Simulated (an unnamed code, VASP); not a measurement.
# One calculation of BaAlAgC6N6, two programs

```
Ba Al Ag C N
1.0
     0.00000    5.56137    5.56137
     5.56137    0.00000    5.56137
     5.56137    5.56137    0.00000
Ba Al Ag C N
1 1 1 6 6
Direct
  0.25000 0.25000 0.25000
  0.50000 0.50000 0.50000
  0.00000 0.00000 0.00000
  0.78129 0.21871 0.21871
  0.78129 0.21871 0.78129
  0.78129 0.78129 0.21871
  0.21871 0.78129 0.78129
  0.21871 0.78129 0.21871
  0.21871 0.21871 0.78129
  0.67593 0.32407 0.32407
  0.67593 0.32407 0.67593
  0.67593 0.67593 0.32407
  0.32407 0.67593 0.67593
  0.32407 0.67593 0.32407
  0.32407 0.32407 0.67593
```

Alike in both runs: functional PBE; k mesh 4 × 4 × 4; occupations gaussian, width 0.02 eV; no spin polarisation.

The unnamed code relaxed the structure, and its values are those at the end. VASP's run is a single point on that final structure, the one shown.

|  | VASP | unnamed code |
| --- | --- | --- |
| version | VASP 6.6.1 | unnamed code |
| potentials or method | VASP PAW PBE potentials, release 64 (Ba_sv, Al, Ag_sv_GW, C, N) | scalar-relativistic, plane waves, PAW |
| plane-wave cutoff (eV) | 700 | 420 |
| valence electrons in the cell | 86 | 86 |

The unnamed code gave:

- gap on the k mesh at the Fermi level (eV): 1.61
- least direct gap on the mesh (eV): 1.64
- pressure (GPa): 0.0
- rms of the force components (eV/Å): 0.001

**Question.** Estimate VASP's values.

**Answer.** gap on the k mesh at the Fermi level (eV): 1.60; least direct gap on the mesh (eV): 1.63; pressure (GPa): 0.2; rms of the force components (eV/Å): 0.192.

One of these differences is far larger than is usual between the two programs; its cause wasn't traced. With one functional, cell and mesh, what is left measures potentials, basis and numerics. The unnamed code's warnings: xc potential rough in thin density.

Spin-orbit coupling is off throughout. Noted on VASP's run: the standard files for N, O and F lose accuracy on very short bonds.

Time and hardware:

- unnamed code: 51 s of wall time on 1 thread of an Intel Xeon Platinum 8259CL (Skylake/Cascade Lake), started by `dft run input.yaml --threads 1 --pin off --max-ram 2560MiB --backend cpu --events-out ev --progress --plain --runs-dir out`.

Each run was timed once on a host shared with other jobs, which can slow it. The unnamed code's time covers its whole relaxation, of 3 steps. The unnamed code was a development build. These times show the scale of the cost.
